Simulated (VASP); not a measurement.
Input of a VASP 6.6.1 run:

Contents of INCAR:

```
PREC     = Accurate       # precision mode
ENCUT    = 500            # plane-wave cutoff, eV
EDIFF    = 1E-6           # SCF threshold, eV
ISMEAR   = 0              # smearing method
SIGMA    = 0.2            # smearing width, eV
LREAL    = F              # projectors in reciprocal space
LASPH    = T              # aspherical terms in the spheres
NELM     = 200            # most SCF steps
ALGO     = Normal         # electronic algorithm
ISIF     = 2              # what is computed and relaxed
LWAVE    = F              # write WAVECAR
LCHARG   = T              # write CHGCAR
GGA      = PE             # functional
LELF     = T              # ELF
LVHAR    = T            
NBANDS   = 38             # bands
GGA_COMPAT= F            
LMAXMIX  = 6              # l up to which the mixer works
```

File KPOINTS:

```
Automatic mesh
0
Gamma
  5 5 2
```

The input POSCAR:

```
SmTa3Cl2
1.0
    4.7146154093      0.0000000000      0.0000000000
   -2.3573077046      4.0829767135      0.0000000000
    0.0000000000      0.0000000000      9.2323497366
Sm Ta Cl
1 3 2
Direct
    0.0000000000      0.0000000000      0.0000000000
    0.3333333333      0.6666666667      0.5000000000
    0.0000000000      0.0000000000      0.6278183977
    0.0000000000      0.0000000000      0.3721816023
    0.6666666667      0.3333333333      0.0000000000
    0.3333333333      0.6666666667      0.0000000000
```

Potentials or basis: VASP PAW PBE potentials, release 64 (Sm_3, Ta_pv, Cl), 4f in core.

Command:

```bash
$ cat potpaw_PBE.64/Sm_3/POTCAR potpaw_PBE.64/Ta_pv/POTCAR potpaw_PBE.64/Cl/POTCAR > POTCAR
$ mpirun -np 1 vasp_std > vasp.out
```

Question: Estimate the pressure.

Answer: 0.6 GPa.

Question: Estimate the largest force.

Answer: 0.097 eV/Å.

Question: Predict the band gap on the k mesh.

Answer: Zero (bands 29 and 30 overlap by 0.20 eV).

Stress tensor (GPa, compression positive):
```
0.74 0.00 0.00
0.00 0.74 0.00
0.00 0.00 0.46
```

Caveat: spin-orbit coupling is left out, which moves the levels of the heavy elements; the 4f electrons are frozen in the core, so they carry no moment and show no levels; the run has no spin polarisation. With open d or f shells a metallic result of PBE can be an artefact of self-interaction; +U or a hybrid may open a gap.

Timing: the PBE single point behind this (6 atoms in its input) took 67 s of wall time on one MPI rank of Intel Xeon Platinum 8259CL (Skylake/Cascade Lake). The host was shared with other jobs, which can slow a run.
